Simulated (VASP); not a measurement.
# SbPb (Fm-3m) in VASP: single point with LDA

Aim: the single point of SbPb with LDA.

Program: VASP 6.6.1. These are calculated values, not measurements. Logs are shortened: lines on timing, memory, paths and dates and some standing lists are left out, and cuts for length are marked.

## 1. The cell of the first run

Symmetry: Fm-3m, No. 225, cubic system. The conventional cell has a = 6.322 Å, b = 6.322 Å, c = 6.322 Å, α = 90.00°, β = 90.00°, γ = 90.00°. Within 4.2 Å of Sb (site symmetry m-3m) lie 6 Pb at 3.16 Å. Within 4.2 Å of Pb (site symmetry m-3m) lie 6 Sb at 3.16 Å.

## 2. Single point, LDA

INCAR

```
PREC     = Accurate       # precision mode
ENCUT    = 500            # plane-wave cutoff, eV
EDIFF    = 1E-6           # SCF threshold, eV
ISMEAR   = -1             # smearing method
SIGMA    = 0.1            # smearing width, eV
LREAL    = F              # projectors in reciprocal space
LASPH    = T              # aspherical terms in the spheres
NELM     = 120            # most SCF steps
ALGO     = Normal         # electronic algorithm
ISIF     = 2              # what is computed and relaxed
LWAVE    = F              # write WAVECAR
LCHARG   = T              # write CHGCAR
LELF     = T              # ELF
LVHAR    = T            
NBANDS   = 16             # bands
GGA_COMPAT= F
```

KPOINTS

```
Automatic mesh
0
Gamma
  8 8 8
```

POSCAR

```
SbPb
1.0
    0.0000000000      3.1612433100      3.1612433100
    3.1612433100      0.0000000000      3.1612433100
    3.1612433100      3.1612433100      0.0000000000
Sb Pb
1 1
Direct
    0.5000000000      0.5000000000      0.5000000000
    0.0000000000      0.0000000000      0.0000000000
```

Potentials or basis: VASP PAW LDA potentials, release 64 (Sb, Pb_d).

Command:

```bash
$ cat potpaw_LDA.64/Sb/POTCAR potpaw_LDA.64/Pb_d/POTCAR > POTCAR
$ mpirun -np 1 vasp_std > vasp.out
```

OUTCAR:

```text
PREC = Accurate
   ENCUT = 500
   EDIFF = 1E-6
   ISMEAR = -1
   LREAL = F
   LASPH = T
   NELM = 120
   ISIF = 2

 ion  position               nearest neighbor table
   1  0.500  0.500  0.500-   2 3.16   2 3.16   2 3.16   2 3.16   2 3.16   2 3.16
   2  0.000  0.000  0.000-   1 3.16   1 3.16   1 3.16   1 3.16   1 3.16   1 3.16

  LATTYP: Found a face centered cubic cell.
 ALAT       =     6.3224866200

  Lattice vectors:

 A1 = (   0.0000000000,   3.1612433100,   3.1612433100)
 A2 = (   3.1612433100,   0.0000000000,   3.1612433100)
 A3 = (   3.1612433100,   3.1612433100,   0.0000000000)

Analysis of symmetry for initial positions (statically):
=====================================================================
 Subroutine PRICEL returns:
 Original cell was already a primitive cell.

 Routine SETGRP: Setting up the symmetry group for a
 face centered cubic supercell.

 Subroutine GETGRP returns: Found 48 space group operations
 (whereof 48 operations were pure point group operations)
 out of a pool of 48 trial point group operations.

The static configuration has the point symmetry O_h .

Analysis of symmetry for dynamics (positions and initial velocities):
=====================================================================
 Subroutine PRICEL returns:
 Original cell was already a primitive cell.

 Routine SETGRP: Setting up the symmetry group for a
 face centered cubic supercell.

 Subroutine GETGRP returns: Found 48 space group operations
 (whereof 48 operations were pure point group operations)
 out of a pool of 48 trial point group operations.

The dynamic configuration has the point symmetry O_h .

 Subroutine INISYM returns: Found 48 space group operations
 (whereof 48 operations are pure point group operations),
 and found     1 'primitive' translations

----------------------------------------------------------------------------------------

                                     Primitive cell

  volume of cell :      63.1835

  direct lattice vectors                    reciprocal lattice vectors
     0.000000000  3.161243310  3.161243310    -0.158165617  0.158165617  0.158165617
     3.161243310  0.000000000  3.161243310     0.158165617 -0.158165617  0.158165617
     3.161243310  3.161243310  0.000000000     0.158165617  0.158165617 -0.158165617

  length of vectors
     4.470673163  4.470673163  4.470673163     0.273950885  0.273950885  0.273950885

  position of ions in fractional coordinates (direct lattice)
     0.500000000  0.500000000  0.500000000
     0.000000000  0.000000000  0.000000000
[... 72 lines left out ...]
   LNONCOLLINEAR =      F non collinear calculations
   LSORBIT =      F    spin-orbit coupling
   LASPH  =      T    aspherical Exc in radial PAW
   ENCUT  =  500.0 eV  36.75 Ry    6.06 a.u.   8.15  8.15  8.15*2*pi/ulx,y,z
   NELM   =    120;   NELMIN=  2; NELMDL= -5     # of ELM steps
   EDIFF  = 0.1E-05   stopping-criterion for ELM
   LREAL  =      F    real-space projection
   EDIFFG = 0.1E-04   stopping-criterion for IOM
   NSW    =      0    number of steps for IOM
   IBRION =     -1    ionic relax: 0-MD 1-quasi-New 2-CG
   NFREE  =      0    steps in history (QN), initial steepest desc. (CG)
   ISIF   =      2    stress and relaxation
   ISYM   =      2    0-nonsym 1-usesym 2-fastsym
   POTIM  = 0.5000    time-step for ionic-motion
   TEBEG  =    0.0;   TEEND  =   0.0 temperature during run
   PSTRESS=    0.0 pullay stress
   NELECT =      19.0000    total number of electrons
   NUPDOWN=      -1.0000    fix difference up-down
   EMIN   =  10.00;   EMAX   =-10.00  energy-range for DOS
   EFERMI =   0.00;   METHOD = LEGACY
   ISMEAR =    -1;   SIGMA  =   0.10  broadening in eV -4-tet -1-fermi 0-gaus
   EFERMI_NEDOS =   21; number of points for ismear=-14 and -15
   IALGO  =     38    algorithm
   IMIX   =      4    mixing-type and parameters
     AMIX     =   0.40;   BMIX     =  1.00
     AMIX_MAG =   1.60;   BMIX_MAG =  1.00
  volume/ion in A,a.u.               =      31.59       213.19
  Fermi-wavevector in a.u.,A,eV,Ry     =   1.096793  2.072639 16.367203  1.202955
  Thomas-Fermi vector in A             =   2.233142
   LORBIT       =      0    0 simple, 1 ext, 2 COOP (PROOUT), +10 PAW based schemes
   GGA     = CA    functional components
   LHFCALC =     F    Hartree Fock is set to
   AEXX    =    0.0000 exact exchange contribution
   IVDW    =     0    specifies the selected vdW correction
   LEPSILON=     F    determine dielectric tensor
   LRPA    =     F    only Hartree local field effects (RPA)
 non-spin polarized calculation
  energy-cutoff  :      500.00
  volume of cell :       63.18
 maximum number of plane-waves:      1639
 NGX is ok and might be reduce to    36

 number of electron      18.9999998 magnetization

 Free energy of the ion-electron system (eV)
  ---------------------------------------------------
  ext. energy  EPLUGINS =         0.00000000
  ---------------------------------------------------
  free energy    TOTEN  =        -8.92716848 eV

  energy without entropy =       -8.88473885  energy(sigma->0) =       -8.90595366

 E-fermi :   6.1009     XC(G=0):  -9.8522

 val. band max:        6.0462054281   @ k =  -0.1250   0.1250   0.0000
 cond. band min:       6.1185216215   @ k =  -0.2500   0.2500   0.0000
 fundamental gap:      0.0723161934
 Fermi energy:         6.1008989345

 k-point     1 :       0.0000    0.0000    0.0000
  band No.  band energies     occupation
      1     -10.5445      2.00000
      2     -10.5445      2.00000
      3     -10.5189      2.00000
      4     -10.5189      2.00000
      5     -10.5189      2.00000
      6      -5.4900      2.00000
[... 433 lines left out ...]
      3     -10.5117      2.00000
      4     -10.5036      2.00000
      5     -10.4926      2.00000
      6      -2.7826      2.00000
[... 8 lines left out ...]
     15      13.5346      0.00000
     16      16.1603      0.00000

 [... further k-points ...]
[... 5 lines left out ...]
  --------------------------------------------------------------------------------------
  -------------------------------------------------------------------------------------
  Total       -1.0442099     -1.0442099     -1.0442099      0.0000000     -0.0000000      0.0000000
  in kB      -26.4785753    -26.4785753    -26.4785753      0.0000000     -0.0000000      0.0000000
  external PRESSURE =     -26.4785753 kB  Pullay stress =       0.0000000 kB

 VOLUME and BASIS-vectors are now :
 -----------------------------------------------------------------------------
  energy-cutoff  :      500.00
  volume of cell :       63.18
      direct lattice vectors                 reciprocal lattice vectors
     0.000000000  3.161243310  3.161243310    -0.158165617  0.158165617  0.158165617
     3.161243310  0.000000000  3.161243310     0.158165617 -0.158165617  0.158165617
     3.161243310  3.161243310  0.000000000     0.158165617  0.158165617 -0.158165617

 POSITION                                       TOTAL-FORCE (eV/Angst)
 -----------------------------------------------------------------------------------
      3.16124      3.16124      3.16124         0.000000      0.000000     -0.000000
      0.00000      0.00000      0.00000         0.000000      0.000000      0.000000
 -----------------------------------------------------------------------------------
    total drift:                               -0.000000      0.000000      0.000000

  FREE ENERGIE OF THE ION-ELECTRON SYSTEM (eV)
  ---------------------------------------------------
  free  energy   TOTEN  =        -8.9271684760 eV

  energy  without entropy=       -8.8847388452  energy(sigma->0) =       -8.90595366
```

OSZICAR:

```text
N       E                     dE             d eps       ncg     rms          rms(c)
DAV:   1     0.145689631728E+03    0.14569E+03   -0.82335E+03   928   0.109E+03
DAV:   2    -0.363552439955E+00   -0.14605E+03   -0.14254E+03  1056   0.300E+02
DAV:   3    -0.874715145344E+01   -0.83836E+01   -0.82374E+01  1168   0.785E+01
DAV:   4    -0.895088210641E+01   -0.20373E+00   -0.20369E+00  1152   0.152E+01
DAV:   5    -0.896074852062E+01   -0.98664E-02   -0.98662E-02  1304   0.286E+00    0.199E+00
DAV:   6    -0.893189022504E+01    0.28858E-01   -0.54732E-02  1320   0.281E+00    0.111E+00
DAV:   7    -0.892772003461E+01    0.41702E-02   -0.17342E-02  1224   0.129E+00    0.366E-01
DAV:   8    -0.892717053261E+01    0.54950E-03   -0.19271E-03  1256   0.529E-01    0.218E-02
DAV:   9    -0.892716609213E+01    0.44405E-05   -0.15279E-04  1216   0.124E-01    0.137E-02
DAV:  10    -0.892716853612E+01   -0.24440E-05   -0.12825E-05  1128   0.241E-02    0.497E-03
DAV:  11    -0.892716847596E+01    0.60164E-07   -0.90796E-07   808   0.113E-02
   1 F= -.89271685E+01 E0= -.89059537E+01  d E =-.424296E-01
```

Wall time 32 s (1 thread of Intel Xeon 8481C, shared host); peak memory 0.18 GiB.

What came out:

| Property | Result |
| --- | --- |
| Free energy | -8.9272 eV |
| Pressure | -2.6 GPa |
| Band gap on the k mesh | zero (an odd number of electrons rules out a gap without spin polarisation) |

Caveat: spin-orbit coupling is left out, which moves the levels of the heavy elements; an odd number of electrons without spin polarisation forces a metal; a magnetic or distorted state may lie lower.

The gap in the log of VASP goes by the Fermi energy; the results here count the filled bands.